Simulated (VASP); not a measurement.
Here is a VASP 6.6.1 calculation.

Contents of INCAR:

```
SYSTEM = SiC
PREC = Accurate
ENCUT = 600
EDIFF = 1E-7
ISMEAR = -1
SIGMA = 0.05
LREAL = .False.
LASPH = .True.
NELM = 120
ALGO = Normal
ISIF = 3
LWAVE = .False.
LCHARG = .False.
GGA = PS
IBRION = 2
NSW = 60
EDIFFG = -0.01
PSTRESS = 300.0
GGA_COMPAT = .False.
NELMIN = 4
```

The input KPOINTS:

```
regular mesh
0
Gamma
  10 10 10
  0 0 0
```

POSCAR

```
SiC
1.0
    0.0000000000      2.1790000000      2.1790000000
    2.1790000000      0.0000000000      2.1790000000
    2.1790000000      2.1790000000      0.0000000000
Si C
1 1
Direct
    0.0000000000      0.0000000000      0.0000000000
    0.7500000000      0.7500000000      0.7500000000
```

Potentials or basis: VASP PAW PBE potentials, release 64 (Si, C).

Run with:

```sh
$ cat potpaw_PBE.64/Si/POTCAR potpaw_PBE.64/C/POTCAR > POTCAR
$ mpirun -np 1 vasp_std > vasp.out
```

**Question.** Estimate the space group after relaxing (to 0.1 Å).

**Answer.** F-43m (No. 216).

**Question.** What does it give for the relaxed volume?

**Answer.** 9.27 Å³/atom.

**Question.** Estimate the relaxed cell.

**Answer.** a = 2.971 Å, b = 2.971 Å, c = 2.971 Å, α = 60.00°, β = 60.00°, γ = 60.00°.

**Question.** Estimate the band gap on the k mesh.

**Answer.** 1.13 eV (least direct gap 4.55 eV).

Final structure:
```cif
data_structure
_symmetry_space_group_name_H-M 'P 1'
_symmetry_Int_Tables_number 1
_cell_length_a 2.9708
_cell_length_b 2.9708
_cell_length_c 2.9708
_cell_angle_alpha 60.000
_cell_angle_beta 60.000
_cell_angle_gamma 60.000
_cell_volume 18.54
loop_
_atom_site_label
_atom_site_type_symbol
_atom_site_fract_x
_atom_site_fract_y
_atom_site_fract_z
_atom_site_occupancy
Si1 Si 0.00000 0.00000 0.00000 1
C1 C 0.75000 0.75000 0.75000 1
```

Caveat: the cell is relaxed towards a set pressure, so the run minimises the enthalpy, not the energy; the PAW data sets were made with another functional, which shifts forces and pressure a little. A k mesh can miss the band edges.

The PBEsol cell relaxation behind this (2 atoms in its input) needed 70 s on one MPI rank of AMD EPYC 7R43 (Zen 3). The host was shared with other jobs.
